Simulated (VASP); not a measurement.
# TiCo in VASP: a series of runs, part 2 of 3

VASP 6.6.1.

## (4) Relaxation of cell and atoms, PBEsol+D4, collinear spin, ferromagnetic start

INCAR reads:

```
ALGO     = Normal         # electronic algorithm
EDIFF    = 1E-7           # SCF threshold, eV
EDIFFG   = -0.005         # ionic threshold
ENCUT    = 600            # plane-wave cutoff, eV
GGA      = PS             # functional
IBRION   = 2              # ionic algorithm
ISIF     = 3              # what is computed and relaxed
ISMEAR   = -1             # smearing method
ISPIN    = 2              # spin polarisation
IVDW     = 13             # dispersion correction
LASPH    = True           # aspherical terms in the spheres
LCHARG   = False          # write CHGCAR
LMAXMIX  = 4              # l up to which the mixer works
LORBIT   = 11             # projections on sites
LREAL    = False          # projectors in reciprocal space
LWAVE    = False          # write WAVECAR
MAGMOM   = 2 1            # initial moments
NELM     = 150            # most SCF steps
NSW      = 80             # ionic steps
PREC     = Accurate       # precision mode
SIGMA    = 0.05           # smearing width, eV
```

KPOINTS reads:

```
k-points
0
Gamma
  9 9 9
```

POSCAR reads:

```
TiCo
1.0
    2.9861109900      0.0000000000      0.0000000000
    0.0000000000      2.9861109900      0.0000000000
    0.0000000000      0.0000000000      2.9861109900
Co Ti
1 1
Direct
    0.5000000000      0.5000000000      0.5000000000
    0.0000000000      0.0000000000      0.0000000000
```

Launch:

```bash
cat potpaw_PBE.64/Co/POTCAR potpaw_PBE.64/Ti_sv/POTCAR > POTCAR
mpirun -np 1 vasp_std > vasp.out
```

Run time: 82 s. Hardware: 1 thread of Intel Xeon Platinum 8488C (Sapphire Rapids), shared host; peak memory 0.17 GiB.

Results (log left out):

* Free energy: -17.2911 eV
* Relaxed volume: 12.50 Å³/atom
* Relaxed cell: a = 2.924 Å, b = 2.924 Å, c = 2.924 Å, α = 90.00°, β = 90.00°, γ = 90.00°
* Space group after relaxing (to 0.1 Å): Pm-3m (No. 221)
* Energy gained by relaxing: 29.1 meV/atom
* Ionic steps: 5
* Pressure after relaxing: -0.1 GPa
* Net moment: 0.55 μB per cell
* Site moments: Co +0.59; Ti -0.02 μB
* Valence electrons inside the program's atomic spheres: Co 8.40; Ti 10.38
* Dispersion energy per atom: -0.188 eV

The path:
| step | energy change (eV) | largest force (eV/Å) | pressure (GPa) | volume (Å³) |
| --- | --- | --- | --- | --- |
| 1 | 0.0000 | 0.0000 | -10.65 | 26.63 |
| 2 | 0.0135 | 0.0000 | 15.01 | 23.36 |
| 3 | -0.0581 | 0.0000 | -0.09 | 25.00 |
| 4 | -0.0581 | 0.0000 | 0.08 | 24.97 |
| 5 | -0.0581 | 0.0000 | -0.05 | 24.99 |

Final structure:
```
Co Ti
1.0
     2.92367    0.00000    0.00000
     0.00000    2.92367    0.00000
     0.00000    0.00000    2.92367
Co Ti
1 1
Direct
  0.50000 0.50000 0.50000
  0.00000 0.00000 0.00000
```

Levels at points of the mesh, in eV from the Fermi level:
Spin up:
| k point | band 7 | band 8 | band 9 | band 10 | band 11 | band 12 | band 13 | band 14 |
| --- | --- | --- | --- | --- | --- | --- | --- | --- |
| (0.00, 0.00, 0.00) | -4.36 | -1.84 | -1.84 | -1.84 | 0.61 | 0.61 | 2.90 | 2.90 |
Spin down:
```
           k point  band 8  band 9  band 10  band 11  band 12  band 13
(0.00, 0.00, 0.00)   -1.47   -1.47    -1.47     0.95     0.95     2.97
```

Caveat: the PAW data sets were made with another functional, which shifts forces and pressure a little.

## (5) Single point, PBE0, collinear spin, ferromagnetic start

This run uses another cell than the first one, of 13.58 Å³/atom.

POSCAR reads:

```
TiCo
1.0
    3.0058871358      0.0000000000      0.0000000000
    0.0000000000      3.0058871358      0.0000000000
    0.0000000000      0.0000000000      3.0058871358
Co Ti
1 1
Direct
    0.5000000000      0.5000000000      0.5000000000
    0.0000000000      0.0000000000      0.0000000000
```

INCAR.step1 reads:

```
PREC = Accurate ; ENCUT = 510
EDIFF = 1E-5 ; ISMEAR = -1
SIGMA = 0.05 ; LREAL = F
LASPH = T ; NELM = 200
ALGO = Normal ; ISIF = 2
LWAVE = T ; ISPIN = 2
MAGMOM = 2 1 ; LORBIT = 11
LMAXMIX = 4 ; NBANDS = 26
GGA = PE ; GGA_COMPAT = F
```

INCAR.step2 reads:

```
PREC = Accurate ; ENCUT = 510
EDIFF = 1E-6 ; ISMEAR = -1
SIGMA = 0.05 ; LREAL = F
LASPH = T ; NELM = 200
ALGO = Normal ; ISIF = 2
LWAVE = F ; LCHARG = T
ISPIN = 2 ; MAGMOM = 2 1
LORBIT = 11 ; LMAXMIX = 4
GGA = PE ; LHFCALC = T
AEXX = 0.25 ; PRECFOCK = Normal
LELF = T ; LVHAR = T
NBANDS = 26 ; ISTART = 1
GGA_COMPAT = F
```

KPOINTS reads:

```
regular mesh
0
Gamma
  4 4 4
```

Potentials or basis: VASP PAW PBE potentials, release 64 (Co_sv, Ti_sv).

Launch:

```bash
cat potpaw_PBE.64/Co_sv/POTCAR potpaw_PBE.64/Ti_sv/POTCAR > POTCAR
cp INCAR.step1 INCAR
mpirun -np 1 vasp_std > vasp.out
cp INCAR.step2 INCAR
mpirun -np 1 vasp_std > vasp.out
```

OUTCAR:

```text
PREC = Accurate
   ENCUT = 510
   EDIFF = 1E-6
   ISMEAR = -1
   LREAL = F
   LASPH = T
   NELM = 200
   ISIF = 2
   ISPIN = 2
   LORBIT = 11
   GGA = PE
   LHFCALC = T
   AEXX = 0.25
   PRECFOCK = Normal
   ISTART = 1

 ion  position               nearest neighbor table
   1  0.500  0.500  0.500-   2 2.60   2 2.60   2 2.60   2 2.60   2 2.60   2 2.60   2 2.60   2 2.60

   2  0.000  0.000  0.000-   1 2.60   1 2.60   1 2.60   1 2.60   1 2.60   1 2.60   1 2.60   1 2.60

  LATTYP: Found a simple cubic cell.
 ALAT       =     3.0058871358

  Lattice vectors:

 A1 = (   3.0058871358,   0.0000000000,   0.0000000000)
 A2 = (   0.0000000000,   3.0058871358,   0.0000000000)
 A3 = (   0.0000000000,   0.0000000000,   3.0058871358)

Analysis of symmetry for initial positions (statically):
=====================================================================
 Subroutine PRICEL returns:
 Original cell was already a primitive cell.

 Routine SETGRP: Setting up the symmetry group for a
 simple cubic supercell.

 Subroutine GETGRP returns: Found 48 space group operations
 (whereof 48 operations were pure point group operations)
 out of a pool of 48 trial point group operations.

The static configuration has the point symmetry O_h .

Analysis of symmetry for dynamics (positions and initial velocities):
=====================================================================
 Subroutine PRICEL returns:
 Original cell was already a primitive cell.

 Routine SETGRP: Setting up the symmetry group for a
 simple cubic supercell.

 Subroutine GETGRP returns: Found 48 space group operations
 (whereof 48 operations were pure point group operations)
 out of a pool of 48 trial point group operations.

The dynamic configuration has the point symmetry O_h .

Analysis of structural, dynamic, and magnetic symmetry:
[... 143 lines left out ...]

 Free energy of the ion-electron system (eV)
  ---------------------------------------------------
  ext. energy  EPLUGINS =         0.00000000
  ---------------------------------------------------
  free energy    TOTEN  =       -21.81693641 eV

  energy without entropy =      -21.81481141  energy(sigma->0) =      -21.81587391

 E-fermi :  10.6759     XC(G=0):  -9.9361

 val. band max:       10.5955533601   @ k =   0.2500   0.0000   0.0000
 cond. band min:      11.1427735939   @ k =   0.2500   0.2500   0.0000
 fundamental gap:      0.5472202338
 Fermi energy:        10.6759486507

 spin component 1

 k-point     1 :       0.0000    0.0000    0.0000
  band No.  band energies     occupation
      1     -92.4792      1.00000
      2     -54.1848      1.00000
      3     -54.1848      1.00000
      4     -54.1848      1.00000
      5     -51.9626      1.00000
      6     -26.3647      1.00000
[... 279 lines left out ...]
     25      21.5769      0.00000
     26      25.1216      0.00000
 Fermi energy:        10.6759486507

 spin component 2

 k-point     1 :       0.0000    0.0000    0.0000
  band No.  band energies     occupation
      1     -89.8095      1.00000
      2     -52.3581      1.00000
      3     -51.3191      1.00000
      4     -51.3190      1.00000
      5     -51.3189      1.00000
      6     -26.8001      1.00000
[... 279 lines left out ...]
     25      21.3342      0.00000
     26      24.5750      0.00000

------------------------ aborting loop because EDIFF is reached ----------------------------------------

  FORCE on cell =-STRESS in cart. coord.  units (eV):
  Direction    XX          YY          ZZ          XY          YZ          ZX
  --------------------------------------------------------------------------------------
  -------------------------------------------------------------------------------------
  Total       -0.4848074     -0.4848074     -0.4848074      0.0000000      0.0000000      0.0000000
  in kB      -28.5997246    -28.5997246    -28.5997246      0.0000000      0.0000000      0.0000000
  external PRESSURE =     -28.5997246 kB  Pullay stress =       0.0000000 kB

 VOLUME and BASIS-vectors are now :
 -----------------------------------------------------------------------------
  energy-cutoff  :      510.00
  volume of cell :       27.16
      direct lattice vectors                 reciprocal lattice vectors
     3.005887136  0.000000000  0.000000000     0.332680488  0.000000000  0.000000000
     0.000000000  3.005887136  0.000000000     0.000000000  0.332680488  0.000000000
     0.000000000  0.000000000  3.005887136     0.000000000  0.000000000  0.332680488

 POSITION                                       TOTAL-FORCE (eV/Angst)
 -----------------------------------------------------------------------------------
      1.50294      1.50294      1.50294         0.000000      0.000000      0.000000
      0.00000      0.00000      0.00000         0.000000      0.000000      0.000000
 -----------------------------------------------------------------------------------
    total drift:                               -0.000024     -0.000022     -0.000017

  FREE ENERGIE OF THE ION-ELECTRON SYSTEM (eV)
  ---------------------------------------------------
  free  energy   TOTEN  =       -21.8169364088 eV

  energy  without entropy=      -21.8148114136  energy(sigma->0) =      -21.81587391

 total charge

# of ion       s       p       d       tot
------------------------------------------
    1        2.264   6.102   6.697  15.064
    2        2.243   6.199   1.743  10.185
--------------------------------------------------
tot          4.507  12.301   8.440  25.249

 magnetization (x)

# of ion       s       p       d       tot
------------------------------------------
    1        0.020  -0.023   1.674   1.671
    2       -0.012  -0.068  -0.333  -0.413
--------------------------------------------------
tot          0.008  -0.091   1.341   1.258
```

OUTCAR.step1:

```text
PREC = Accurate
   ENCUT = 510
   EDIFF = 1E-5
   ISMEAR = -1
   LREAL = F
   LASPH = T
   NELM = 200
   ISIF = 2
   ISPIN = 2
[... 811 lines left out ...]

  energy  without entropy=      -15.7722731268  energy(sigma->0) =      -15.78143783

 total charge

# of ion       s       p       d       tot
------------------------------------------
    1        2.265   6.093   6.723  15.081
    2        2.244   6.166   1.859  10.269
--------------------------------------------------
tot          4.509  12.259   8.583  25.350

 magnetization (x)

# of ion       s       p       d       tot
------------------------------------------
    1        0.020  -0.000   0.929   0.949
    2       -0.004  -0.013  -0.020  -0.037
--------------------------------------------------
tot          0.015  -0.013   0.909   0.912
```

OSZICAR.step1:

```text
N       E                     dE             d eps       ncg     rms          rms(c)
DAV:   1     0.422966890073E+03    0.42297E+03   -0.15340E+04  1294   0.229E+03
DAV:   2     0.139425086189E+02   -0.40902E+03   -0.38803E+03  1324   0.639E+02
DAV:   3    -0.165771997997E+02   -0.30520E+02   -0.29874E+02  1472   0.170E+02
DAV:   4    -0.176496552976E+02   -0.10725E+01   -0.10688E+01  1430   0.272E+01
DAV:   5    -0.177040589364E+02   -0.54404E-01   -0.54396E-01  1348   0.626E+00    0.177E+01
DAV:   6    -0.178681445642E+02   -0.16409E+00   -0.19397E+01  1236   0.663E+01    0.209E+01
DAV:   7    -0.166263784816E+02    0.12418E+01   -0.22857E+01  1302   0.480E+01    0.153E+01
DAV:   8    -0.158339908963E+02    0.79239E+00   -0.53840E+00  1422   0.239E+01    0.356E+00
DAV:   9    -0.157783846715E+02    0.55606E-01   -0.27459E-01  1530   0.504E+00    0.149E+00
DAV:  10    -0.157949996734E+02   -0.16615E-01   -0.36855E-02  1210   0.159E+00    0.188E+00
DAV:  11    -0.157929093268E+02    0.20903E-02   -0.23757E-02  1540   0.130E+00    0.116E+00
DAV:  12    -0.157911643378E+02    0.17450E-02   -0.15813E-02  1478   0.971E-01    0.580E-01
DAV:  13    -0.157906514979E+02    0.51284E-03   -0.33391E-03  1554   0.402E-01    0.160E-01
DAV:  14    -0.157905638856E+02    0.87612E-04   -0.53390E-04  1520   0.166E-01    0.501E-02
DAV:  15    -0.157905955145E+02   -0.31629E-04   -0.14392E-04  1150   0.975E-02    0.326E-02
DAV:  16    -0.157906025362E+02   -0.70217E-05   -0.37683E-05   736   0.479E-02
   1 F= -.15790603E+02 E0= -.15781438E+02  d E =-.183294E-01  mag=     0.8733
```

Wall time 57 min (1 thread of Intel Xeon Platinum 8259CL at 2.50GHz (Skylake/Cascade Lake), shared host); peak memory 0.17 GiB.

What came out:

* Free energy: -21.8169 eV
* Pressure: -2.9 GPa
* Net moment: 0.91 μB per cell
* Site moments: Co +1.67; Ti -0.41 μB
* Valence electrons inside the program's atomic spheres: Co 15.06; Ti 10.19

Levels at points of the mesh, in eV from the Fermi level:
Spin up:
```csv
k point,band 12,band 13,band 14,band 15,band 16,band 17,band 18,band 19
"(0.00, 0.00, 0.00)",-4.44,-4.44,-4.44,0.82,0.82,3.63,3.63,3.63
"(0.50, 0.00, 0.00)",-4.64,-4.64,-4.18,-2.72,-0.59,1.47,1.47,3.27
"(0.50, 0.50, 0.00)",-5.18,-4.71,-2.64,0.67,0.67,1.70,3.06,3.06
"(0.50, 0.50, 0.50)",-4.71,-4.71,-2.97,-2.97,-2.97,4.53,4.53,7.61
```
Spin down:
```csv
k point,band 12,band 13,band 14,band 15,band 16,band 17
"(0.00, 0.00, 0.00)",-2.86,-2.86,-2.86,2.97,2.97,3.38
"(0.50, 0.00, 0.00)",-2.96,-2.35,-1.55,-0.93,0.90,0.90
"(0.50, 0.50, 0.00)",-3.97,-0.86,-0.86,1.70,2.73,2.90
"(0.50, 0.50, 0.50)",-3.53,-3.53,-3.53,2.98,2.98,3.86
```

Caveat: the k points lie up to 0.52 Å⁻¹ apart; the PAW data sets were made with another functional, which shifts forces and pressure a little.

(Continued in part 3 of 3.)
